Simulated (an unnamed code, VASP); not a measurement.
## InSe in VASP and in the unnamed code

INCAR

```
PREC     = Accurate       # precision mode
ENCUT    = 520            # plane-wave cutoff, eV
EDIFF    = 1E-6           # SCF threshold, eV
ISMEAR   = -1             # smearing method
SIGMA    = 0.05           # smearing width, eV
LREAL    = False          # projectors in reciprocal space
LASPH    = True           # aspherical terms in the spheres
NELM     = 60             # most SCF steps
ALGO     = Normal         # electronic algorithm
ISIF     = 2              # what is computed and relaxed
LWAVE    = False          # write WAVECAR
LCHARG   = False          # write CHGCAR
GGA      = PE             # functional
NBANDS   = 27             # bands
```

The input KPOINTS:

```
regular mesh
0
Gamma
  7 7 6
```

Contents of POSCAR:

```
InSe
1.0
    5.8263928781     -2.0546489550      0.0000000000
    5.8263928781      2.0546489550      0.0000000000
   -1.7232330140      0.0000000000      4.7713478577
In Se
2 2
Direct
    0.8882032500      0.8882032500      0.0468413600
    0.1117967500      0.1117967500      0.9531586400
    0.6609275900      0.6609275900      0.6689556200
    0.3390724100      0.3390724100      0.3310443800
```

input.yaml

```yaml
crystal:
  lattice:
    - [5.8263928781, -2.054648955, 0.0]
    - [5.8263928781, 2.054648955, 0.0]
    - [-1.723233014, 0.0, 4.7713478577]
  atoms:
    - { symbol: In, position: [0.88820325, 0.88820325, 0.04684136] }
    - { symbol: In, position: [0.11179675, 0.11179675, 0.95315864] }
    - { symbol: Se, position: [0.66092759, 0.66092759, 0.66895562] }
    - { symbol: Se, position: [0.33907241, 0.33907241, 0.33104438] }
hamiltonian:
  xc: pbe
  pseudopotentials: { kind: paw }
kpoints:
  mp_grid: { grid: [7, 7, 6] }
scf:
  occupations: { method: fermi_dirac, width: 0.05 }
output:
  forces: true
  stress: true
  eigenvalues: true
  write_density: true
  write_potential: true
  elf: true
  volumetric_format: npy
```

Alike in both runs: task single point; functional PBE; k mesh 7 × 7 × 6; occupations fermi-dirac, width 0.05 eV; no spin polarisation.

```csv
,VASP,unnamed code
version,VASP 6.6.1,unnamed code
potentials or method,"VASP PAW PBE potentials, release 64 (In_d, Se)",unnamed-code PAW
plane-wave cutoff (eV),520,420
valence electrons in the cell,38,58
```

|  | VASP | unnamed code | unnamed code less VASP |
| --- | --- | --- | --- |
| gap on the k mesh at the Fermi level (eV) | 1.14 | 1.14 | +0.008 |
| least direct gap on the mesh (eV) | 1.22 | 1.23 | +0.007 |
| pressure (GPa) | 1.6 | 1.5 | -0.06 |
| traceless stress, the component that is largest in VASP (GPa) | 0.07 | 0.06 | -0.008 |
| rms of the force components (eV/Å) | 0.108 | 0.101 | -0.0064 |

Atom by atom the forces differ by 0.008 eV/Å (rms over components). The functional is the same, so the differences come from potentials, cutoffs and numerics. VASP's potentials hold 38 valence electrons a cell and the unnamed code's 58, so a difference there can come from the potentials and not from the codes.

Noted on the unnamed code's run: odd divisions of the mesh miss points on the zone boundary, where band edges often lie, so the gap on the mesh can be too wide.

How long it took:

|  | VASP | unnamed code |
| --- | --- | --- |
| wall time | not given | 9.4 s |
| run on | 1 core | 2 threads |
| processor | AMD EPYC 7571 | Arm Neoverse V2 |
| launch command | `mpirun -np 1 vasp_std > vasp.out` | `dft run input.yaml --threads 2 --pin off --max-ram 5120MiB --backend cpu --events-out ev --progress --plain --runs-dir out` |

Each time is that of a single run on a host shared with other jobs, which can slow it. A time includes anything else that the run computed. The unnamed code was a development build.
